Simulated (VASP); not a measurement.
# BeH2 (I4_122) in VASP: single point with PBE

Aim: the single point of BeH2 with PBE.

Everything below comes from runs of VASP 6.6.1. Logs are shortened: lines on timing, memory, paths and dates and some standing lists are left out, and cuts for length are marked.

### Step 1. The cell of the first run

It takes space group I4_122 (No. 98, tetragonal). The conventional cell has a = 4.362 Å, b = 4.362 Å, c = 8.701 Å, α = 90.00°, β = 90.00°, γ = 90.00°. Be (site symmetry 2) has 4 H at 1.14 to 1.25 Å within 1.5 Å. Within 1.5 Å of H (site symmetry 2) lie 2 Be at 1.14 Å. Within 1.7 Å of H (site symmetry 2) lie 2 Be at 1.25 Å and 2 H at 1.62 Å.

### Step 2. Single point, PBE

INCAR

```
SYSTEM = BeH2
  ALGO = Normal
  EDIFF = 1E-6
  ENCUT = 520
  GGA = PE
  ISIF = 2
  ISMEAR = 0
  LASPH = .TRUE.
  LCHARG = .TRUE.
  LELF = .TRUE.
  LREAL = .FALSE.
  LVHAR = .TRUE.
  LWAVE = .FALSE.
  NBANDS = 20
  NELM = 60
  PREC = Accurate
  SIGMA = 0.1
```

KPOINTS

```
k-points
0
G
  6 6 6
  0 0 0
```

POSCAR

```
BeH2
1.0
   -2.1812402500      2.1812402500      4.3505010000
    2.1812402500     -2.1812402500      4.3505010000
    2.1812402500      2.1812402500     -4.3505010000
Be H
4 8
Direct
    0.3750000000      0.9863820100      0.1113820100
    0.7363820100      0.1250000000      0.1113820100
    0.0136179900      0.6250000000      0.8886179900
    0.8750000000      0.2636179900      0.8886179900
    0.5556910000      0.0556910000      0.1113820100
    0.1943090000      0.8056910000      0.0000000000
    0.1250000000      0.1250000000      0.0000000000
    0.6250000000      0.1250000000      0.5000000000
    0.8750000000      0.8750000000      0.0000000000
    0.8750000000      0.3750000000      0.5000000000
    0.8056910000      0.1943090000      0.0000000000
    0.9443090000      0.4443090000      0.8886179900
```

Potentials or basis: VASP PAW PBE potentials, release 64 (Be, H).

Run with:

```
$ cat potpaw_PBE.64/Be/POTCAR potpaw_PBE.64/H/POTCAR > POTCAR
$ mpirun -np 1 vasp_std > vasp.out
```

OUTCAR:

```text
SYSTEM = BeH2
   EDIFF = 1E-6
   ENCUT = 520
   GGA = PE
   ISIF = 2
   ISMEAR = 0
   LASPH = .TRUE.
   LREAL = .FALSE.
   NELM = 60
   PREC = Accurate

 ion  position               nearest neighbor table
   1  0.375  0.986  0.111-   5 1.14   6 1.14   7 1.25   8 1.25   3 2.28   2 2.28
   2  0.736  0.125  0.111-  11 1.14   5 1.14  10 1.25   9 1.25   1 2.28   4 2.28
   3  0.014  0.625  0.889-  12 1.14   6 1.14  10 1.25   9 1.25   1 2.28   4 2.28
   4  0.875  0.264  0.889-  11 1.14  12 1.14   7 1.25   8 1.25   2 2.28   3 2.28
   5  0.556  0.056  0.111-   1 1.14   2 1.14
   6  0.194  0.806  0.000-   1 1.14   3 1.14
   7  0.125  0.125  0.000-   1 1.25   4 1.25
   8  0.625  0.125  0.500-   1 1.25   4 1.25
   9  0.875  0.875  0.000-   2 1.25   3 1.25
  10  0.875  0.375  0.500-   2 1.25   3 1.25
  11  0.806  0.194  0.000-   2 1.14   4 1.14
  12  0.944  0.444  0.889-   3 1.14   4 1.14

  LATTYP: Found a body centered tetragonal cell.
 ALAT       =     4.3624805000
 C/A-ratio  =     1.9945079411

  Lattice vectors:

 A1 = (  -2.1812402500,   2.1812402500,   4.3505010000)
 A2 = (   2.1812402500,  -2.1812402500,   4.3505010000)
 A3 = (   2.1812402500,   2.1812402500,  -4.3505010000)

Analysis of symmetry for initial positions (statically):
=====================================================================
 Subroutine PRICEL returns:
 Original cell was already a primitive cell.

 Routine SETGRP: Setting up the symmetry group for a
 body centered tetragonal supercell.

 Subroutine GETGRP returns: Found  8 space group operations
 (whereof  4 operations were pure point group operations)
 out of a pool of 16 trial point group operations.

The static configuration has the point symmetry D_2 .
 The point group associated with its full space group is D_4 .

Analysis of symmetry for dynamics (positions and initial velocities):
=====================================================================
 Subroutine PRICEL returns:
 Original cell was already a primitive cell.

 Routine SETGRP: Setting up the symmetry group for a
 body centered tetragonal supercell.

 Subroutine GETGRP returns: Found  8 space group operations
 (whereof  4 operations were pure point group operations)
 out of a pool of 16 trial point group operations.

The dynamic configuration has the point symmetry D_2 .
 The point group associated with its full space group is D_4 .

 Subroutine INISYM returns: Found  8 space group operations
 (whereof  4 operations are pure point group operations),
 and found     1 'primitive' translations

----------------------------------------------------------------------------------------

                                     Primitive cell

  volume of cell :      82.7954

  direct lattice vectors                    reciprocal lattice vectors
    -2.181240250  2.181240250  4.350501000     0.000000000  0.229227386  0.114929292
     2.181240250 -2.181240250  4.350501000     0.229227386  0.000000000  0.114929292
     2.181240250  2.181240250 -4.350501000     0.229227386  0.229227386  0.000000000

  length of vectors
     5.333148883  5.333148883  5.333148883     0.256425304  0.256425304  0.324176478

  position of ions in fractional coordinates (direct lattice)
     0.375000000  0.986382010  0.111382010
     0.736382010  0.125000000  0.111382010
     0.013617990  0.625000000  0.888617990
     0.875000000  0.263617990  0.888617990
     0.555691000  0.055691000  0.111382010
     0.194309000  0.805691000  0.000000000
     0.125000000  0.125000000  0.000000000
     0.625000000  0.125000000  0.500000000
     0.875000000  0.875000000  0.000000000
     0.875000000  0.375000000  0.500000000
     0.805691000  0.194309000  0.000000000
     0.944309000  0.444309000  0.888617990

  ion indices of the primitive-cell ions
   primitive index   ion index
                 1           1
                 2           2
                 3           3
                 4           4
                 5           5
                 6           6
                 7           7
                 8           8
                 9           9
                10          10
                11          11
                12          12

----------------------------------------------------------------------------------------

 KPOINTS: k-points

Automatic generation of k-mesh.
 Grid dimensions read from file:
 generate k-points for:    6    6    6

 Generating k-lattice:

  Cartesian coordinates                     Fractional coordinates (reciprocal lattice)
     0.000000000  0.038204564  0.019154882     0.166666667 -0.000000000  0.000000000
     0.038204564  0.000000000  0.019154882    -0.000000000  0.166666667  0.000000000
     0.038204564  0.038204564  0.000000000     0.000000000  0.000000000  0.166666667

  Length of vectors
     0.042737551  0.042737551  0.054029413

  Shift w.r.t. Gamma in fractional coordinates (k-lattice)
     0.000000000  0.000000000  0.000000000

 Subroutine IBZKPT returns following result:
 ===========================================

 Found     30 irreducible k-points:

 Following reciprocal coordinates:
            Coordinates               Weight
  0.000000  0.000000  0.000000      1.000000
  0.166667  0.000000 -0.000000      8.000000
  0.333333  0.000000 -0.000000      8.000000
  0.500000 -0.000000  0.000000      4.000000
  0.166667  0.166667 -0.000000      8.000000
  0.333333  0.166667  0.000000     16.000000
[... 16 lines left out ...]
 -0.333333 -0.333333  0.166667      8.000000
 -0.166667 -0.333333  0.166667      8.000000
 [... further k-points ...]
   k-points           NKPTS =     30   k-points in BZ     NKDIM =     30   number of bands    NBANDS=     20
   number of dos      NEDOS =    301   number of ions     NIONS =     12
   total plane-waves  NPLWV =  64000
   dimension x,y,z NGX =    40 NGY =   40 NGZ =   40
   dimension x,y,z NGXF=    80 NGYF=   80 NGZF=   80
   ions per type =               4   8
   NGX,Y,Z   is equivalent  to a cutoff of  12.47, 12.47, 12.47 a.u.
   NGXF,Y,Z  is equivalent  to a cutoff of  24.94, 24.94, 24.94 a.u.
 SYSTEM =  BeH2
   PREC   = accura    normal or accurate (medium, high low for compatibility)
   ISTART =      0    job   : 0-new  1-cont  2-samecut
   ICHARG =      2    charge: 1-file 2-atom 10-const
   ISPIN  =      1    spin polarized calculation?
   LNONCOLLINEAR =      F non collinear calculations
   LSORBIT =      F    spin-orbit coupling
   LASPH  =      T    aspherical Exc in radial PAW
   ENCUT  =  520.0 eV  38.22 Ry    6.18 a.u.   9.92  9.92  9.92*2*pi/ulx,y,z
   NELM   =     60;   NELMIN=  2; NELMDL= -5     # of ELM steps
   EDIFF  = 0.1E-05   stopping-criterion for ELM
   LREAL  =      F    real-space projection
   EDIFFG = 0.1E-04   stopping-criterion for IOM
   NSW    =      0    number of steps for IOM
   IBRION =     -1    ionic relax: 0-MD 1-quasi-New 2-CG
   NFREE  =      0    steps in history (QN), initial steepest desc. (CG)
   ISIF   =      2    stress and relaxation
   ISYM   =      2    0-nonsym 1-usesym 2-fastsym
   POTIM  = 0.5000    time-step for ionic-motion
   TEBEG  =    0.0;   TEEND  =   0.0 temperature during run
   PSTRESS=    0.0 pullay stress
   NELECT =      16.0000    total number of electrons
   NUPDOWN=      -1.0000    fix difference up-down
   EMIN   =  10.00;   EMAX   =-10.00  energy-range for DOS
   EFERMI =   0.00;   METHOD = LEGACY
   ISMEAR =     0;   SIGMA  =   0.10  broadening in eV -4-tet -1-fermi 0-gaus
   EFERMI_NEDOS =   21; number of points for ismear=-14 and -15
   IALGO  =     38    algorithm
   IMIX   =      4    mixing-type and parameters
     AMIX     =   0.40;   BMIX     =  1.00
     AMIX_MAG =   1.60;   BMIX_MAG =  1.00
  volume/ion in A,a.u.               =       6.90        46.56
  Fermi-wavevector in a.u.,A,eV,Ry     =   0.946483  1.788593 12.188503  0.895830
  Thomas-Fermi vector in A             =   2.074485
   LORBIT       =      0    0 simple, 1 ext, 2 COOP (PROOUT), +10 PAW based schemes
   GGA     = PE    functional components
   LHFCALC =     F    Hartree Fock is set to
   AEXX    =    0.0000 exact exchange contribution
   IVDW    =     0    specifies the selected vdW correction
   LEPSILON=     F    determine dielectric tensor
   LRPA    =     F    only Hartree local field effects (RPA)
 non-spin polarized calculation
 Gauss-broadening in eV      SIGMA  =   0.10
  energy-cutoff  :      520.00
  volume of cell :       82.80
 maximum number of plane-waves:      2252
   NGX = 19   NGY = 19   NGZ = 19

 number of electron      15.9999999 magnetization

 Free energy of the ion-electron system (eV)
  ---------------------------------------------------
  ext. energy  EPLUGINS =         0.00000000
  ---------------------------------------------------
  free energy    TOTEN  =       -33.33314291 eV

  energy without entropy =      -33.33314291  energy(sigma->0) =      -33.33314291

 E-fermi :   0.5800     XC(G=0):  -7.9071

 val. band max:        0.1201998495   @ k =   0.0000   0.0000   0.0000
 cond. band min:       2.9726294257   @ k =  -0.1667   0.3333   0.1667
 fundamental gap:      2.8524295762
 Fermi energy:         0.5800157946

 k-point     1 :       0.0000    0.0000    0.0000
  band No.  band energies     occupation
      1      -9.8534      2.00000
      2      -7.0766      2.00000
      3      -4.7271      2.00000
      4      -4.7271      2.00000
      5      -4.2379      2.00000
      6      -3.4814      2.00000
[... 12 lines left out ...]
     19      12.9482      0.00000
     20      13.6313      0.00000

 k-point     2 :       0.1667    0.0000   -0.0000
  band No.  band energies     occupation
      1      -9.7109      2.00000
      2      -7.2139      2.00000
      3      -5.0742      2.00000
      4      -5.0334      2.00000
      5      -3.8885      2.00000
      6      -3.4075      2.00000
[... 12 lines left out ...]
     19      12.5851      0.00000
     20      13.2074      0.00000

 k-point     3 :       0.3333    0.0000   -0.0000
  band No.  band energies     occupation
      1      -9.3358      2.00000
      2      -7.5919      2.00000
      3      -5.5229      2.00000
      4      -5.4390      2.00000
      5      -3.5023      2.00000
      6      -3.3405      2.00000
[... 12 lines left out ...]
     19      12.0748      0.00000
     20      13.3197      0.00000

 k-point     4 :       0.5000   -0.0000    0.0000
  band No.  band energies     occupation
      1      -9.0401      2.00000
      2      -7.9021      2.00000
      3      -5.6743      2.00000
      4      -5.6220      2.00000
      5      -3.4371      2.00000
      6      -3.2282      2.00000
[... 12 lines left out ...]
     19      12.1762      0.00000
     20      12.7349      0.00000

 k-point     5 :       0.1667    0.1667   -0.0000
  band No.  band energies     occupation
      1      -9.5158      2.00000
      2      -7.4632      2.00000
      3      -5.3273      2.00000
      4      -5.1358      2.00000
      5      -3.7073      2.00000
      6      -3.4465      2.00000
[... 12 lines left out ...]
     19      12.6453      0.00000
     20      13.0745      0.00000
[... 353 lines left out ...]
      6      -2.8313      2.00000
[... 12 lines left out ...]
     19      12.1794      0.00000
     20      13.2270      0.00000

 k-point    22 :      -0.1667    0.5000    0.1667
  band No.  band energies     occupation
      1      -9.0739      2.00000
      2      -8.0414      2.00000
      3      -5.8021      2.00000
      4      -5.1359      2.00000
      5      -3.5311      2.00000
      6      -3.1941      2.00000
[... 12 lines left out ...]
     19      11.7297      0.00000
     20      12.9695      0.00000

 k-point    23 :      -0.3333   -0.3333    0.1667
  band No.  band energies     occupation
      1      -9.1933      2.00000
      2      -8.0726      2.00000
      3      -5.5098      2.00000
      4      -4.9153      2.00000
      5      -3.8242      2.00000
      6      -3.1732      2.00000
[... 12 lines left out ...]
     19      11.6456      0.00000
     20      12.6352      0.00000

 k-point    24 :      -0.1667   -0.3333    0.1667
  band No.  band energies     occupation
      1      -9.4841      2.00000
      2      -7.7663      2.00000
      3      -5.2139      2.00000
      4      -4.8561      2.00000
      5      -3.6700      2.00000
      6      -3.4347      2.00000
[... 12 lines left out ...]
     19      12.1074      0.00000
     20      12.6822      0.00000

 [... further k-points ...]
[... 5 lines left out ...]
  --------------------------------------------------------------------------------------
  -------------------------------------------------------------------------------------
  Total       15.6123446     15.6123446     38.5610221     -0.0000000      0.0000000      0.0000000
  in kB      302.1151065    302.1151065    746.1958828     -0.0000000      0.0000000      0.0000000
  external PRESSURE =     450.1420319 kB  Pullay stress =       0.0000000 kB

 VOLUME and BASIS-vectors are now :
 -----------------------------------------------------------------------------
  energy-cutoff  :      520.00
  volume of cell :       82.80
      direct lattice vectors                 reciprocal lattice vectors
    -2.181240250  2.181240250  4.350501000     0.000000000  0.229227386  0.114929292
     2.181240250 -2.181240250  4.350501000     0.229227386  0.000000000  0.114929292
     2.181240250  2.181240250 -4.350501000     0.229227386  0.229227386  0.000000000

 POSITION                                       TOTAL-FORCE (eV/Angst)
 -----------------------------------------------------------------------------------
      1.57652     -1.09062      5.43813         0.589090     -0.000000     -0.000000
     -1.09062      1.57652      3.26288         0.000000      0.589090     -0.000000
      3.27186      0.60472     -1.08763        -0.000000     -0.589090      0.000000
      0.60472      3.27186      1.08763        -0.589090     -0.000000      0.000000
     -0.84767      1.33357      2.17525        -1.484608     -1.484608     -0.000000
      1.33357     -1.33357      4.35050        -1.484608      1.484608      0.000000
      0.00000      0.00000      1.08763        -0.000000     -0.000000      0.894310
      0.00000      2.18124      1.08763         0.000000     -0.000000     -0.894310
      0.00000      0.00000      7.61338        -0.000000     -0.000000     -0.894310
      0.00000      2.18124      3.26288         0.000000     -0.000000      0.894310
     -1.33357      1.33357      4.35050         1.484608     -1.484608     -0.000000
      0.84767      3.02891      2.17525         1.484608      1.484608      0.000000
 -----------------------------------------------------------------------------------
    total drift:                                0.000001     -0.000001     -0.000000

  FREE ENERGIE OF THE ION-ELECTRON SYSTEM (eV)
  ---------------------------------------------------
  free  energy   TOTEN  =       -33.3331429071 eV

  energy  without entropy=      -33.3331429071  energy(sigma->0) =      -33.33314291
```

It took 56 s on 1 thread of Intel Xeon 6975P-C (Granite Rapids), shared host; peak memory 0.23 GiB.

Results:

```
Free energy            : -33.3331 eV
Pressure               : 45.0 GPa
Largest force          : 2.100 eV/Å
Band gap on the k mesh : 2.85 eV, indirect (least direct gap 3.19 eV)
```

Forces on the atoms (eV/Å):
```
Be   0.589  0.000  0.000
Be   0.000  0.589  0.000
Be   0.000 -0.589  0.000
Be  -0.589  0.000  0.000
H   -1.485 -1.485  0.000
H   -1.485  1.485  0.000
H    0.000  0.000  0.894
H    0.000  0.000 -0.894
H    0.000  0.000 -0.894
H    0.000  0.000  0.894
H    1.485 -1.485  0.000
H    1.485  1.485  0.000
```

Levels at points of the mesh, in eV from the valence-band top:
```
           k point  band 4  band 5  band 6  band 7  band 8  band 9  band 10  band 11  band 12  band 13
(0.00, 0.00, 0.00)   -4.85   -4.36   -3.60   -3.36    0.00    4.59     4.59     4.71     5.74     8.02
(0.50, 0.00, 0.00)   -5.74   -3.56   -3.35   -2.12   -0.79    2.86     4.90     6.91     7.10     8.33
(0.50, 0.50, 0.00)   -5.50   -4.39   -3.01   -2.29   -1.67    4.55     5.20     6.40     7.32     7.85
(0.50, 0.50, 0.50)   -4.73   -3.91   -3.91   -1.36   -1.36    3.36     6.06     6.06     7.12     7.82
```

Caveat: forces of over 1 eV/Å act on the atoms, so gaps and moduli don't describe the material at rest. A k mesh can miss the band edges.
